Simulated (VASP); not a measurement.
# NbP (I4_1md) in VASP: notebook

NbP is run at these levels: r2SCAN; tasks: single point.

Everything below comes from runs of VASP 6.6.1. Logs are shortened: lines on timing, memory, paths and dates and some standing lists are left out, and cuts for length are marked.

### Step 1. The cell of the first run

The structure is tetragonal, space group I4_1md (No. 109). Conventional cell: a = 3.270 Å, b = 3.270 Å, c = 11.230 Å, α = 90.00°, β = 90.00°, γ = 90.00°. Nb (site symmetry 2mm) has 6 P at 2.49 Å and 8 Nb at 3.25 to 3.27 Å within 3.3 Å. P (site symmetry 2mm) has 6 Nb at 2.49 Å and 8 P at 3.25 to 3.27 Å within 3.3 Å.

### Step 2. Single point, r2SCAN (15.01 Å³/atom)

POSCAR reads:

```
NbP
1.0
   -1.6351092071      1.6351092071      5.6150101969
    1.6351092071     -1.6351092071      5.6150101969
    1.6351092071      1.6351092071     -5.6150101969
Nb P
2 2
Direct
    0.7498223615      0.7498223615      0.0000000000
    0.4998223615      0.9998223615      0.5000000000
    0.3328062135      0.3328062135      0.0000000000
    0.0828062135      0.5828062135      0.5000000000
```

INCAR.step1 reads:

```
ALGO     = Normal         # electronic algorithm
EDIFF    = 1E-4           # SCF threshold, eV
ENCUT    = 520            # plane-wave cutoff, eV
GGA      = PE             # functional
ISMEAR   = -1             # smearing method
LASPH    = True           # aspherical terms in the spheres
LCHARG   = False          # write CHGCAR
LREAL    = False          # projectors in reciprocal space
LWAVE    = True           # write WAVECAR
NBANDS   = 26             # bands
NELM     = 100            # most SCF steps
PREC     = Accurate       # precision mode
SIGMA    = 0.02           # smearing width, eV
```

INCAR.step2 reads:

```
ALGO     = Normal         # electronic algorithm
EDIFF    = 1E-6           # SCF threshold, eV
ENCUT    = 520            # plane-wave cutoff, eV
ISIF     = 2              # what is computed and relaxed
ISMEAR   = -1             # smearing method
ISTART   = 1            
LASPH    = True           # aspherical terms in the spheres
LCHARG   = False          # write CHGCAR
LMIXTAU  = True         
LREAL    = False          # projectors in reciprocal space
LWAVE    = False          # write WAVECAR
METAGGA  = R2SCAN         # meta-GGA
NBANDS   = 26             # bands
NELM     = 100            # most SCF steps
PREC     = Accurate       # precision mode
SIGMA    = 0.02           # smearing width, eV
```

KPOINTS reads:

```
k-points
0
Gamma
  8 8 8
```

Potentials or basis: VASP PAW PBE potentials, release 64 (Nb_sv, P).

On the command line:

```
$ cat potpaw_PBE.64/Nb_sv/POTCAR potpaw_PBE.64/P/POTCAR > POTCAR
$ cp INCAR.step1 INCAR
$ mpirun -np 1 vasp_std > vasp.out
$ cp INCAR.step2 INCAR
$ mpirun -np 1 vasp_std > vasp.out
```

OUTCAR:

```text
EDIFF = 1E-6
   ENCUT = 520
   ISIF = 2
   ISMEAR = -1
   ISTART = 1
   LASPH = True
   LREAL = False
   METAGGA = R2SCAN
   NELM = 100
   PREC = Accurate

 ion  position               nearest neighbor table
   1  0.750  0.750  0.000-   4 2.49   4 2.49   3 2.49   3 2.49   3 2.49   3 2.49
   2  0.500  1.000  0.500-   3 2.49   3 2.49   4 2.49   4 2.49   4 2.49   4 2.49
   3  0.333  0.333  0.000-   2 2.49   2 2.49   1 2.49   1 2.49   1 2.49   1 2.49
   4  0.083  0.583  0.500-   1 2.49   1 2.49   2 2.49   2 2.49   2 2.49   2 2.49

  LATTYP: Found a body centered tetragonal cell.
 ALAT       =     3.2702184142
 C/A-ratio  =     3.4340276310

  Lattice vectors:

 A1 = (  -1.6351092071,   1.6351092071,   5.6150101969)
 A2 = (   1.6351092071,  -1.6351092071,   5.6150101969)
 A3 = (   1.6351092071,   1.6351092071,  -5.6150101969)

Analysis of symmetry for initial positions (statically):
=====================================================================
 Subroutine PRICEL returns:
 Original cell was already a primitive cell.

 Routine SETGRP: Setting up the symmetry group for a
 body centered tetragonal supercell.

 Subroutine GETGRP returns: Found  8 space group operations
 (whereof  4 operations were pure point group operations)
 out of a pool of 16 trial point group operations.

The static configuration has the point symmetry C_2v.
 The point group associated with its full space group is C_4v.

Analysis of symmetry for dynamics (positions and initial velocities):
=====================================================================
 Subroutine PRICEL returns:
 Original cell was already a primitive cell.

 Routine SETGRP: Setting up the symmetry group for a
 body centered tetragonal supercell.

 Subroutine GETGRP returns: Found  8 space group operations
 (whereof  4 operations were pure point group operations)
 out of a pool of 16 trial point group operations.

The dynamic configuration has the point symmetry C_2v.
 The point group associated with its full space group is C_4v.

 Subroutine INISYM returns: Found  8 space group operations
 (whereof  4 operations are pure point group operations),
 and found     1 'primitive' translations

----------------------------------------------------------------------------------------

                                     Primitive cell

  volume of cell :      60.0488

  direct lattice vectors                    reciprocal lattice vectors
    -1.635109207  1.635109207  5.615010197     0.000000000  0.305789973  0.089047033
     1.635109207 -1.635109207  5.615010197     0.305789973  0.000000000  0.089047033
     1.635109207  1.635109207 -5.615010197     0.305789973  0.305789973  0.000000000

  length of vectors
     6.072520379  6.072520379  6.072520379     0.318491572  0.318491572  0.432452327

  position of ions in fractional coordinates (direct lattice)
     0.749822362  0.749822362  0.000000000
     0.499822362  0.999822362  0.500000000
     0.332806213  0.332806213  0.000000000
     0.082806213  0.582806213  0.500000000

  ion indices of the primitive-cell ions
   primitive index   ion index
                 1           1
                 2           2
                 3           3
                 4           4

----------------------------------------------------------------------------------------

 KPOINTS: k-points

Automatic generation of k-mesh.
 Grid dimensions read from file:
 generate k-points for:    8    8    8

 Generating k-lattice:

  Cartesian coordinates                     Fractional coordinates (reciprocal lattice)
     0.000000000  0.038223747  0.011130879     0.125000000  0.000000000 -0.000000000
     0.038223747  0.000000000  0.011130879     0.000000000  0.125000000 -0.000000000
     0.038223747  0.038223747  0.000000000     0.000000000  0.000000000  0.125000000

  Length of vectors
     0.039811447  0.039811447  0.054056541

  Shift w.r.t. Gamma in fractional coordinates (k-lattice)
     0.000000000  0.000000000  0.000000000

 Subroutine IBZKPT returns following result:
 ===========================================

 Found     59 irreducible k-points:

 Following reciprocal coordinates:
            Coordinates               Weight
  0.000000  0.000000  0.000000      1.000000
  0.125000  0.000000  0.000000      8.000000
  0.250000  0.000000  0.000000      8.000000
  0.375000  0.000000  0.000000      8.000000
  0.500000  0.000000  0.000000      4.000000
  0.125000  0.125000  0.000000      8.000000
[... 16 lines left out ...]
  0.250000  0.125000  0.125000     16.000000
  0.375000  0.125000  0.125000      8.000000
 [... further k-points ...]
   k-points           NKPTS =     59   k-points in BZ     NKDIM =     59   number of bands    NBANDS=     26
   number of dos      NEDOS =    301   number of ions     NIONS =      4
   total plane-waves  NPLWV = 110592
   dimension x,y,z NGX =    48 NGY =   48 NGZ =   48
   dimension x,y,z NGXF=    96 NGYF=   96 NGZF=   96
   ions per type =               2   2
[... 65 lines left out ...]
 Fermi energy:        11.5168930301

 k-point     1 :       0.0000    0.0000    0.0000
  band No.  band energies     occupation
      1     -45.0836      2.00000
      2     -45.0270      2.00000
      3     -20.7675      2.00000
      4     -20.4456      2.00000
      5     -20.4456      2.00000
      6     -20.2829      2.00000
[... 18 lines left out ...]
     25      16.1765      0.00000
     26      16.1765      0.00000

 k-point     2 :       0.1250    0.0000    0.0000
  band No.  band energies     occupation
      1     -45.0780      2.00000
      2     -45.0247      2.00000
      3     -20.7475      2.00000
      4     -20.5035      2.00000
      5     -20.4410      2.00000
      6     -20.3398      2.00000
[... 18 lines left out ...]
     25      16.3662      0.00000
     26      16.9715      0.00000

 k-point     3 :       0.2500    0.0000    0.0000
  band No.  band energies     occupation
      1     -45.0640      2.00000
      2     -45.0197      2.00000
      3     -20.7188      2.00000
      4     -20.6196      2.00000
      5     -20.4611      2.00000
      6     -20.4297      2.00000
[... 18 lines left out ...]
     25      17.0413      0.00000
     26      18.2682      0.00000

 k-point     4 :       0.3750    0.0000    0.0000
  band No.  band energies     occupation
      1     -45.0489      2.00000
      2     -45.0158      2.00000
      3     -20.8073      2.00000
      4     -20.6438      2.00000
      5     -20.5362      2.00000
      6     -20.4182      2.00000
[... 18 lines left out ...]
     25      16.6088      0.00000
     26      18.7179      0.00000

 k-point     5 :       0.5000    0.0000    0.0000
  band No.  band energies     occupation
      1     -45.0420      2.00000
      2     -45.0148      2.00000
      3     -20.8602      2.00000
      4     -20.6720      2.00000
      5     -20.5241      2.00000
      6     -20.4134      2.00000
[... 18 lines left out ...]
     25      16.9729      0.00000
     26      18.4701      0.00000

 k-point     6 :       0.1250    0.1250    0.0000
  band No.  band energies     occupation
      1     -45.0715      2.00000
      2     -45.0234      2.00000
      3     -20.7199      2.00000
      4     -20.5081      2.00000
      5     -20.4911      2.00000
      6     -20.3399      2.00000
[... 427 lines left out ...]
 k-point    21 :       0.5000    0.5000    0.0000
  band No.  band energies     occupation
      1     -45.0027      2.00000
      2     -45.0027      2.00000
      3     -20.7864      2.00000
      4     -20.7864      2.00000
      5     -20.5898      2.00000
      6     -20.5898      2.00000
[... 18 lines left out ...]
     25      18.1964      0.00000
     26      18.1976      0.00000

 k-point    22 :       0.1250    0.1250    0.1250
  band No.  band energies     occupation
      1     -45.0469      2.00000
      2     -45.0106      2.00000
      3     -20.6828      2.00000
      4     -20.6373      2.00000
      5     -20.5612      2.00000
      6     -20.4532      2.00000
[... 18 lines left out ...]
     25      16.8969      0.00000
     26      18.0380      0.00000

 k-point    23 :       0.2500    0.1250    0.1250
  band No.  band energies     occupation
      1     -45.0322      2.00000
      2     -45.0067      2.00000
      3     -20.7718      2.00000
      4     -20.6409      2.00000
      5     -20.5747      2.00000
      6     -20.5041      2.00000
[... 18 lines left out ...]
     25      17.1392      0.00000
     26      18.2172      0.00000

 k-point    24 :       0.3750    0.1250    0.1250
  band No.  band energies     occupation
      1     -45.0252      2.00000
      2     -45.0060      2.00000
      3     -20.8233      2.00000
      4     -20.6489      2.00000
      5     -20.5938      2.00000
      6     -20.4877      2.00000
[... 18 lines left out ...]
     25      16.9784      0.00000
     26      18.3065      0.00000

 [... further k-points ...]

------------------------ aborting loop because EDIFF is reached ----------------------------------------

  FORCE on cell =-STRESS in cart. coord.  units (eV):
  Direction    XX          YY          ZZ          XY          YZ          ZX
  --------------------------------------------------------------------------------------
  -------------------------------------------------------------------------------------
  Total        5.2505251      5.2505251      4.6027521      0.0000000      0.0000000      0.0000000
  in kB      140.0906824    140.0906824    122.8072760      0.0000000      0.0000000      0.0000000
  external PRESSURE =     134.3295470 kB  Pullay stress =       0.0000000 kB

 VOLUME and BASIS-vectors are now :
 -----------------------------------------------------------------------------
  energy-cutoff  :      520.00
  volume of cell :       60.05
      direct lattice vectors                 reciprocal lattice vectors
    -1.635109207  1.635109207  5.615010197     0.000000000  0.305789973  0.089047033
     1.635109207 -1.635109207  5.615010197     0.305789973  0.000000000  0.089047033
     1.635109207  1.635109207 -5.615010197     0.305789973  0.305789973  0.000000000

 POSITION                                       TOTAL-FORCE (eV/Angst)
 -----------------------------------------------------------------------------------
      0.00000      0.00000      8.42052         0.000000      0.000000      0.030241
      1.63511      0.00000      5.61302         0.000000      0.000000      0.030241
      0.00000      0.00000      3.73742        -0.000000      0.000000     -0.030241
      1.63511      0.00000      0.92992         0.000000     -0.000000     -0.030241
 -----------------------------------------------------------------------------------
    total drift:                                0.000000      0.000000      0.000352

  FREE ENERGIE OF THE ION-ELECTRON SYSTEM (eV)
  ---------------------------------------------------
  free  energy   TOTEN  =       -71.8956381191 eV

  energy  without entropy=      -71.8945561385  energy(sigma->0) =      -71.89509713
```

Wall time 7.8 min (1 thread of Intel Xeon 6975P-C (Granite Rapids), shared host); peak memory 0.4 GiB.

What came out:

```yaml
Free_energy: -71.8956 eV
Pressure: 13.4 GPa
Largest_force: 0.030 eV/Å
Band_gap_on_the_k_mesh: zero (bands 18 and 19 overlap by 0.04 eV)
```

Forces on the atoms (eV/Å):
```
Nb   0.000  0.000  0.030
Nb   0.000  0.000  0.030
P    0.000  0.000 -0.030
P    0.000  0.000 -0.030
```

Stress tensor (GPa, compression positive):
```
14.01  0.00  0.00
 0.00 14.01  0.00
 0.00  0.00 12.28
```

Caveat: the cell stands under pressure; the PAW data sets were made with another functional, which shifts forces and pressure a little.

### Step 3. Single point, r2SCAN (15.49 Å³/atom)

This run uses another cell than the first one, of 15.49 Å³/atom.

POSCAR reads:

```
NbP
1.0
   -1.6523221479      1.6523221479      5.6741199111
    1.6523221479     -1.6523221479      5.6741199111
    1.6523221479      1.6523221479     -5.6741199111
Nb P
2 2
Direct
    0.7498223615      0.7498223615      0.0000000000
    0.4998223615      0.9998223615      0.5000000000
    0.3328062135      0.3328062135      0.0000000000
    0.0828062135      0.5828062135      0.5000000000
```

INCAR.step1 reads:

```
ALGO = Normal
EDIFF = 1E-4
ENCUT = 520
GGA = PE
ISMEAR = -1
LASPH = T
LCHARG = F
LREAL = F
LWAVE = T
NBANDS = 26
NELM = 100
PREC = Accurate
SIGMA = 0.02
```

INCAR.step2 reads:

```
ALGO = Normal
EDIFF = 1E-6
ENCUT = 520
ISIF = 2
ISMEAR = -1
ISTART = 1
LASPH = T
LCHARG = F
LMIXTAU = T
LREAL = F
LWAVE = F
METAGGA = R2SCAN
NBANDS = 26
NELM = 100
PREC = Accurate
SIGMA = 0.02
```

KPOINTS is that of step 2.

Potentials or basis: VASP PAW PBE potentials, release 64 (Nb_sv, P).

On the command line:

```
$ cat potpaw_PBE.64/Nb_sv/POTCAR potpaw_PBE.64/P/POTCAR > POTCAR
$ cp INCAR.step1 INCAR
$ mpirun -np 1 vasp_std > vasp.out
$ cp INCAR.step2 INCAR
$ mpirun -np 1 vasp_std > vasp.out
```

Wall time 7.5 min (1 thread of Intel Xeon 6975P-C (Granite Rapids), shared host); peak memory 0.39 GiB.

The run converged. Its results:

| Quantity | Value |
| --- | --- |
| Free energy | -72.0115 eV |
| Pressure | 6.0 GPa |
| Largest force | 0.018 eV/Å |
| Band gap on the k mesh | zero (bands 18 and 19 overlap by 0.04 eV) |

Forces on the atoms (eV/Å):
```
Nb   0.000  0.000  0.018
Nb   0.000  0.000  0.018
P    0.000  0.000 -0.018
P    0.000  0.000 -0.018
```

Stress tensor (GPa, compression positive):
```
6.22 0.00 0.00
0.00 6.22 0.00
0.00 0.00 5.54
```

Levels at points of the mesh, in eV from the Fermi level:
```tsv
k point	band 15	band 16	band 17	band 18	band 19	band 20	band 21	band 22
(0.00, 0.00, 0.00)	-2.34	-1.89	-1.49	-1.49	0.93	1.77	2.93	3.46
(0.50, 0.00, 0.00)	-2.55	-2.07	-1.69	-0.16	0.09	1.45	2.73	2.98
(0.50, 0.50, 0.00)	-3.13	-3.13	-0.50	-0.50	3.34	3.34	3.41	3.41
(0.50, 0.50, 0.50)	-2.91	-2.91	-0.59	-0.59	1.32	1.32	2.57	2.57
```

Caveat: the cell stands under pressure; the PAW data sets were made with another functional, which shifts forces and pressure a little.

### Step 4. Single point, r2SCAN

This run uses another cell than the first one, of 15.97 Å³/atom.

POSCAR reads:

```
NbP
1.0
   -1.6691837426      1.6691837426      5.7320230931
    1.6691837426     -1.6691837426      5.7320230931
    1.6691837426      1.6691837426     -5.7320230931
Nb P
2 2
Direct
    0.7498223615      0.7498223615      0.0000000000
    0.4998223615      0.9998223615      0.5000000000
    0.3328062135      0.3328062135      0.0000000000
    0.0828062135      0.5828062135      0.5000000000
```

INCAR.step1 reads:

```
SYSTEM = NbP
PREC = Accurate
ENCUT = 520
ISMEAR = -1
SIGMA = 0.02
LREAL = .False.
LASPH = .True.
NELM = 100
NBANDS = 26
GGA = PE
ALGO = Normal
EDIFF = 1E-4
LWAVE = .True.
LCHARG = .False.
```

INCAR.step2 reads:

```
SYSTEM = NbP
PREC = Accurate
ENCUT = 520
EDIFF = 1E-6
ISMEAR = -1
SIGMA = 0.02
LREAL = .False.
LASPH = .True.
NELM = 100
ALGO = Normal
ISIF = 2
LWAVE = .False.
LCHARG = .False.
METAGGA = R2SCAN
LMIXTAU = .True.
NBANDS = 26
ISTART = 1
```

KPOINTS reads:

```
Automatic mesh
0
Gamma
  8 8 8
  0 0 0
```

On the command line:

```
$ cat potpaw_PBE.64/Nb_sv/POTCAR potpaw_PBE.64/P/POTCAR > POTCAR
$ cp INCAR.step1 INCAR
$ mpirun -np 1 vasp_std > vasp.out
$ cp INCAR.step2 INCAR
$ mpirun -np 1 vasp_std > vasp.out
```

Run time: 7.9 min. Hardware: 1 thread of Intel Xeon 6975P-C (Granite Rapids), shared host; peak memory 0.39 GiB.

The run converged. Its results:

```yaml
Free_energy: -72.0449 eV
Pressure: -0.4 GPa
Largest_force: 0.007 eV/Å
Band_gap_on_the_k_mesh: zero (bands 18 and 19 overlap by 0.04 eV)
```

Forces on the atoms (eV/Å):
```
Nb   0.000  0.000  0.007
Nb   0.000  0.000  0.007
P    0.000  0.000 -0.007
P    0.000  0.000 -0.007
```

Stress tensor (GPa, compression positive):
```
-0.42  0.00  0.00
 0.00 -0.42  0.00
 0.00  0.00 -0.25
```

Levels at points of the mesh, in eV from the Fermi level:
```
           k point  band 16  band 17  band 18  band 19  band 20  band 21
(0.00, 0.00, 0.00)    -1.82    -1.49    -1.49     0.88     1.69     2.81
(0.50, 0.00, 0.00)    -2.05    -1.62    -0.19     0.09     1.39     2.61
(0.50, 0.50, 0.00)    -3.10    -0.52    -0.52     3.17     3.17     3.25
(0.50, 0.50, 0.50)    -2.79    -0.65    -0.65     1.26     1.26     2.45
```

Caveat: the PAW data sets were made with another functional, which shifts forces and pressure a little.

### Step 5. Overview

| cell | gap on the mesh (eV) | pressure (GPa) | largest force (eV/Å) |
| --- | --- | --- | --- |
| a = 6.073 Å, angles 148.8, 148.8, 44.8°, 4 atoms | none | 13.4 | 0.03 |
| a = 6.136 Å, angles 148.8, 148.8, 44.8°, 4 atoms | none | 6.0 | 0.02 |
| a = 6.199 Å, angles 148.8, 148.8, 44.8°, 4 atoms | none | -0.4 | 0.01 |

Alike in all rows: task single point; level r2SCAN; potentials or basis VASP PAW PBE potentials, release 64 (Nb_sv, P); no spin polarisation; k mesh 8 × 8 × 8; cutoff (eV) 520; smearing fermi-dirac 0.02 eV.

Caveats: the PAW data sets were made with another functional, which shifts forces and pressure a little; the cell stands under pressure (at least some runs).

Total energies depend on the potentials used, so only differences within one code and one set of settings carry meaning.
